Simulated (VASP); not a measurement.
# Si31C32 (a cell with a defect) in VASP: notebook, part 2 of 2

VASP 6.6.1. The steps go on from the part before.

### 3 Relaxation of the atoms, PBEsol, collinear spin

The input, INCAR:

```
PREC = Accurate
ENCUT = 520
EDIFF = 1E-6
ISMEAR = -1
SIGMA = 0.05
LREAL = Auto
LASPH = True
NELM = 150
ALGO = Normal
ISIF = 2
LWAVE = False
LCHARG = False
ISPIN = 2
MAGMOM = 0 0 0 0 0 0 0 0 0 0 0 0 0 0 0 0 0 0 0 0 0 0 0 0 0 0 0 0 0 0 0 0 0 0 0 0 0 0 0.25 0 0.25 0 0 0 0 0 0 0 0 0.25 0 0 0 0 0 0 0 0 0 0.25 0 0 0
LORBIT = 11
GGA = PS
IBRION = 2
NSW = 100
EDIFFG = -0.03
NELECT = 253.0
LUSENCCL = False
```

The input, KPOINTS:

```
Automatic mesh
0
Gamma
  1 1 1
```

The input, POSCAR:

```
Si31C32
1.0
    8.7137060000      0.0000000000      0.0000000000
    0.0000000000      8.7137060000      0.0000000000
    0.0000000000      0.0000000000      8.7137060000
Si C
31 32
Direct
    0.9983030000      0.0029520000      0.0015420000
    0.0004390000      0.9984370000      0.5052010000
    0.9976880000      0.5010110000      0.9991740000
    0.0034050000      0.5006910000      0.5004920000
    0.5037010000      0.0015150000      0.0046240000
    0.4996250000      0.9968120000      0.4978600000
    0.5022470000      0.4964160000      0.9975030000
    0.2507360000      0.2515880000      0.0000250000
    0.2475240000      0.2483980000      0.5021600000
    0.2524140000      0.7492720000      0.0009400000
    0.2488570000      0.7515460000      0.4964040000
    0.7525800000      0.2500420000      0.9978960000
    0.7519460000      0.2504970000      0.4979540000
    0.7496090000      0.7495460000      0.9964600000
    0.7540190000      0.7508940000      0.4992960000
    0.2505520000      0.9952040000      0.2565870000
    0.2498420000      0.0009340000      0.7466590000
    0.2517260000      0.5020910000      0.2470900000
    0.2478980000      0.4973200000      0.7473560000
    0.7498540000      0.9985110000      0.2547350000
    0.7483770000      0.0033680000      0.7481070000
    0.7500790000      0.4990470000      0.2521410000
    0.7489120000      0.5038460000      0.7537840000
    0.0027110000      0.2534990000      0.2514630000
    0.0011280000      0.2519640000      0.7500890000
    0.9971590000      0.7509350000      0.2544470000
    0.0000160000      0.7489280000      0.7472310000
    0.4984930000      0.2515330000      0.2455480000
    0.4983920000      0.2521020000      0.7504430000
    0.4997560000      0.7475260000      0.2471520000
    0.5022820000      0.7485470000      0.7473180000
    0.1246830000      0.1231600000      0.1235360000
    0.1252330000      0.1262910000      0.6256310000
    0.1238530000      0.6249530000      0.1259760000
    0.1239370000      0.6238930000      0.6279330000
    0.6246960000      0.1288810000      0.1237960000
    0.6255140000      0.1233700000      0.6274610000
    0.6276190000      0.6257240000      0.1300820000
    0.6234850000      0.6218790000      0.6229760000
    0.3762470000      0.3783990000      0.1241340000
    0.3739830000      0.3726340000      0.6222470000
    0.3772530000      0.8718860000      0.1274560000
    0.3748570000      0.8738480000      0.6244670000
    0.8724520000      0.3723470000      0.1263260000
    0.8755620000      0.3743560000      0.6256360000
    0.8722200000      0.8755720000      0.1274750000
    0.8755880000      0.8723690000      0.6245630000
    0.3713160000      0.1218760000      0.3778040000
    0.3714140000      0.1254640000      0.8783540000
    0.3739690000      0.6226020000      0.3791300000
    0.3789230000      0.6270980000      0.8762380000
    0.8761610000      0.1252640000      0.3769750000
    0.8743340000      0.1215770000      0.8761020000
    0.8775140000      0.6250360000      0.3741700000
    0.8748790000      0.6278390000      0.8785710000
    0.1260830000      0.3739650000      0.3751000000
    0.1276040000      0.3749530000      0.8724000000
    0.1268810000      0.8768730000      0.3759770000
    0.1238850000      0.8749970000      0.8756090000
    0.6238610000      0.3758490000      0.3747890000
    0.6239110000      0.3761320000      0.8803830000
    0.6313690000      0.8714830000      0.3728380000
    0.6237890000      0.8743220000      0.8735460000
```

Potentials or basis: VASP PAW PBE potentials, release 64 (Si, C).

Run with:

```
$ cat potpaw_PBE.64/Si/POTCAR potpaw_PBE.64/C/POTCAR > POTCAR
$ mpirun -np 1 vasp_gam > vasp.out
```

OUTCAR:

```text
PREC = Accurate
   ENCUT = 520
   EDIFF = 1E-6
   ISMEAR = -1
   LREAL = Auto
   LASPH = True
   NELM = 150
   ISIF = 2
   ISPIN = 2
   LORBIT = 11
   GGA = PS
   IBRION = 2
   NSW = 100
   EDIFFG = -0.03
   NELECT = 253.0

 ion  position               nearest neighbor table
   1  0.998  0.003  0.002-  53 1.85  32 1.85  46 1.91  59 1.91  12 3.04  25 3.08  24 3.08   8 3.09
                            20 3.09  14 3.09  21 3.10  26 3.11  17 3.12  16 3.13  10 3.13  27 3.13
   2  0.000  0.998  0.505-  47 1.86  33 1.88  58 1.90  52 1.91  17 3.02  27 3.03  15 3.04  21 3.05
                            11 3.05   9 3.06  26 3.07  25 3.07  16 3.07  13 3.08  20 3.09  24 3.14
   3  0.998  0.501  0.999-  55 1.86  34 1.90  44 1.92  57 1.93  23 3.04  12 3.06  14 3.06  25 3.07
                            24 3.08  27 3.08  22 3.08  18 3.09  19 3.09   8 3.10  10 3.10  26 3.11
   4  0.003  0.501  0.500-  35 1.87  56 1.89  54 1.89  45 1.91  19 3.03  27 3.05  24 3.06  11 3.06
                            26 3.06   9 3.06  25 3.07  15 3.08  13 3.09  22 3.09  18 3.09  23 3.13
   5  0.504  0.002  0.005-  36 1.85  63 1.90  42 1.91  49 1.93  28 3.03  20 3.06  30 3.06  12 3.07
                            14 3.07  21 3.09   8 3.10  10 3.10  29 3.11  16 3.11  31 3.14
   6  0.500  0.997  0.498-  48 1.88  43 1.88  37 1.92  62 1.92  16 3.02  20 3.04  11 3.06  31 3.07
                            17 3.07  21 3.08  30 3.08  15 3.08   9 3.10  13 3.12  28 3.12  29 3.13
   7  0.502  0.496  0.998-  61 1.81  40 1.87  51 1.89  38 1.95  23 3.02  29 3.03  28 3.04   8 3.06
                            12 3.06  18 3.08  14 3.08  30 3.09  31 3.10  22 3.10  10 3.10  19 3.11
   8  0.251  0.252  0.000-  49 1.85  57 1.88  40 1.89  32 1.90  28 3.04   7 3.06  29 3.06  18 3.07
                            19 3.07  24 3.08  25 3.08   1 3.09   3 3.10   5 3.10  17 3.11
   9  0.248  0.248  0.502-  33 1.85  41 1.87  56 1.88  48 1.88  17 3.03  19 3.04  25 3.05  24 3.05
[... 63 lines left out ...]
  50  0.374  0.623  0.379-  11 1.87  18 1.89  30 1.93
  51  0.379  0.627  0.876-  10 1.88  31 1.88   7 1.89  19 1.96
  52  0.876  0.125  0.377-  13 1.86  20 1.89   2 1.91  24 1.91
  53  0.874  0.122  0.876-   1 1.85  12 1.87  21 1.87  25 1.93
  54  0.878  0.625  0.374-  26 1.84  15 1.88  22 1.89   4 1.89
  55  0.875  0.628  0.879-  14 1.84   3 1.86  23 1.89  27 1.90
  56  0.126  0.374  0.375-  24 1.85   9 1.88   4 1.89  18 1.92
  57  0.128  0.375  0.872-  19 1.85  25 1.87   8 1.88   3 1.93
  58  0.127  0.877  0.376-  16 1.82  11 1.85  26 1.90   2 1.90
  59  0.124  0.875  0.876-  27 1.90   1 1.91  10 1.91  17 1.92
  60  0.624  0.376  0.375-  22 1.87  13 1.89  28 1.91
  61  0.624  0.376  0.880-   7 1.81  12 1.87  23 1.91  29 1.91
  62  0.631  0.871  0.373-  20 1.83  15 1.86  30 1.92   6 1.92
  63  0.624  0.874  0.874-  14 1.88  31 1.88   5 1.90  21 1.91

  LATTYP: Found a simple cubic cell.
 ALAT       =     8.7137060000

[... 784 lines left out ...]
  ext. energy  EPLUGINS =         0.00000000
  ---------------------------------------------------
  free energy    TOTEN  =      -483.75396338 eV

  energy without entropy =     -483.75281249  energy(sigma->0) =     -483.75338794

 E-fermi :   8.7138     XC(G=0): -11.4048

 val. band max:        8.3250805444   @ k =   0.0000   0.0000   0.0000
 cond. band min:       9.1291029837   @ k =   0.0000   0.0000   0.0000
 fundamental gap:      0.8040224393
 Fermi energy:         8.7138072128

 spin component 1

 k-point     1 :       0.0000    0.0000    0.0000
  band No.  band energies     occupation
      1      -7.6655      1.00000
      2      -6.1205      1.00000
      3      -6.1190      1.00000
      4      -6.1032      1.00000
      5      -6.1023      1.00000
      6      -6.1014      1.00000
[... 130 lines left out ...]
    137      11.9316      0.00000
    138      12.0466      0.00000
 Fermi energy:         8.7138072128

 spin component 2

 k-point     1 :       0.0000    0.0000    0.0000
  band No.  band energies     occupation
      1      -7.6259      1.00000
      2      -6.0964      1.00000
      3      -6.0949      1.00000
      4      -6.0490      1.00000
      5      -6.0483      1.00000
      6      -6.0475      1.00000
[... 130 lines left out ...]
    137      11.9707      0.00000
    138      12.0588      0.00000
 [bands above 138 left out]

------------------------ aborting loop because EDIFF is reached ----------------------------------------

  FORCE on cell =-STRESS in cart. coord.  units (eV):
  Direction    XX          YY          ZZ          XY          YZ          ZX
  --------------------------------------------------------------------------------------
  -------------------------------------------------------------------------------------
  Total       16.6912168     16.6731700     16.6665972      0.0112452     -0.0117983     -0.0198219
  in kB       40.4194008     40.3756989     40.3597823      0.0272313     -0.0285708     -0.0480006
  external PRESSURE =      40.3849607 kB  Pullay stress =       0.0000000 kB
[... 78 lines left out ...]
  FREE ENERGIE OF THE ION-ELECTRON SYSTEM (eV)
  ---------------------------------------------------
  free  energy   TOTEN  =      -483.7539633829 eV

  energy  without entropy=     -483.7528124917  energy(sigma->0) =     -483.75338794

 reached required accuracy - stopping structural energy minimisation

 total charge

# of ion       s       p       d       tot
------------------------------------------
    1        0.702   0.983   0.000   1.684
    2        0.708   0.991   0.000   1.699
    3        0.708   0.991   0.000   1.699
    4        0.702   0.979   0.000   1.681
    5        0.708   0.991   0.000   1.699
    6        0.702   0.979   0.000   1.681
[... 55 lines left out ...]
   62        0.826   1.721   0.000   2.547
   63        0.829   1.712   0.000   2.541
--------------------------------------------------
tot         48.386  85.161   0.000 133.547

 magnetization (x)

# of ion       s       p       d       tot
------------------------------------------
    1       -0.000   0.000   0.000  -0.000
    2       -0.001   0.011   0.000   0.010
    3       -0.001   0.011   0.000   0.010
    4       -0.000   0.000   0.000   0.000
    5       -0.001   0.011   0.000   0.010
    6       -0.000   0.000   0.000   0.000
[... 55 lines left out ...]
   62       -0.000   0.002   0.000   0.002
   63        0.002   0.027   0.000   0.029
--------------------------------------------------
tot          0.075   1.469   0.000   1.544
```

Run time: 19 min. Hardware: 1 × NVIDIA H100 80GB with 1 thread of Intel Xeon Platinum 8481C at 2.70GHz (Sapphire Rapids), shared host; peak memory 1.6 GiB.

What came out:

- Free energy: -483.7540 eV
- Energy gained by relaxing: 29.3 meV/atom
- Ionic steps: 13
- Largest force after relaxing: 0.030 eV/Å
- Net moment: 3.00 μB per cell
- Site moments: Si -0.00, +0.01, +0.00, -0.01 (each value once); C +0.00, +0.03, +0.30 (each value once) μB
- Valence electrons inside the program's atomic spheres: Si 1.68, 1.70, 1.69 (each value once); C 2.54, 2.55, 2.49 (each value once)

Forces in eV/Å, atoms in the order of the input:
```
Si  -0.003 -0.011  0.013
Si   0.007  0.011 -0.009
Si   0.000 -0.003  0.005
Si  -0.008  0.010  0.001
Si  -0.002 -0.001  0.002
Si   0.007 -0.008  0.007
Si  -0.014  0.016  0.012
Si  -0.010 -0.022  0.015
Si  -0.010 -0.001  0.004
Si  -0.017  0.011 -0.012
Si   0.001  0.014  0.002
Si   0.012 -0.012 -0.005
Si   0.013 -0.017 -0.014
Si   0.011  0.008  0.011
Si   0.001  0.003  0.004
Si   0.003  0.019 -0.013
Si  -0.013 -0.012  0.014
Si  -0.019  0.011 -0.010
Si  -0.006 -0.007  0.002
Si   0.023 -0.014 -0.009
Si   0.003  0.016  0.015
Si  -0.005 -0.003  0.007
Si   0.009  0.002  0.014
Si   0.003 -0.013 -0.016
Si  -0.013 -0.014  0.001
Si  -0.018  0.004 -0.011
Si   0.007  0.005  0.017
Si   0.016 -0.013 -0.013
Si  -0.001 -0.013  0.002
Si  -0.013  0.021 -0.017
Si   0.002  0.003  0.012
C   -0.006  0.000  0.005
C   -0.001  0.002  0.001
C    0.005 -0.008  0.001
C    0.014 -0.003 -0.007
C   -0.010  0.012  0.008
C   -0.007  0.019 -0.002
C    0.005  0.003  0.011
C    0.007  0.014 -0.002
C    0.003 -0.009  0.014
C   -0.007  0.014 -0.011
C   -0.014  0.003  0.007
C    0.000 -0.018 -0.012
C    0.000  0.016  0.014
C   -0.017  0.002  0.000
C    0.023 -0.003 -0.009
C   -0.016 -0.010 -0.015
C    0.000  0.008  0.009
C    0.013  0.002 -0.007
C    0.005 -0.011 -0.004
C   -0.001  0.008  0.007
C   -0.008  0.010 -0.006
C    0.004 -0.006  0.000
C   -0.009 -0.001  0.018
C    0.006 -0.017 -0.012
C    0.009  0.002 -0.003
C    0.006  0.022 -0.015
C    0.009 -0.015  0.005
C   -0.009  0.000  0.010
C    0.014 -0.008  0.006
C    0.015 -0.001 -0.025
C   -0.011 -0.011  0.009
C    0.008 -0.004 -0.029
```

Step by step:
```
step  energy change (eV)  largest force (eV/Å)  pressure (GPa)
   1              0.0000                2.3033            2.98
   2             -1.0713                1.7350            3.61
   3             -1.4756                1.0127            3.09
   4             -1.6901                0.6042            3.44
   5             -1.6901                0.6041            3.44
   6             -1.7990                0.2823            3.78
   7             -1.7990                0.2794            3.78
   8             -1.8349                0.1772            3.94
   9             -1.8350                0.1856            3.95
  10             -1.8460                0.0846            4.02
  11             -1.8460                0.0785            4.01
  12             -1.8480                0.0362            4.04
  13             -1.8481                0.0297            4.04
```

Levels at points of the mesh, in eV from the Fermi level:
Spin up:
```
           k point  band 124  band 125  band 126  band 127  band 128  band 129  band 130  band 131  band 132  band 133
(0.00, 0.00, 0.00)     -1.18     -1.18     -0.39     -0.39     -0.39      0.42      0.42      0.42      2.98      2.98
```
Spin down:
```csv
k point,band 123,band 124,band 125,band 126,band 127,band 128
"(0.00, 0.00, 0.00)",-1.07,-1.07,-1.07,0.44,0.44,0.44
```

Caveat: the k points lie up to 0.72 Å⁻¹ apart; the cell carries a net charge on a neutralising background, which shifts energy and pressure; the cell is charged against a uniform background, so pressure and absolute levels hang on convention; the PAW data sets were made with another functional, which shifts forces and pressure a little.
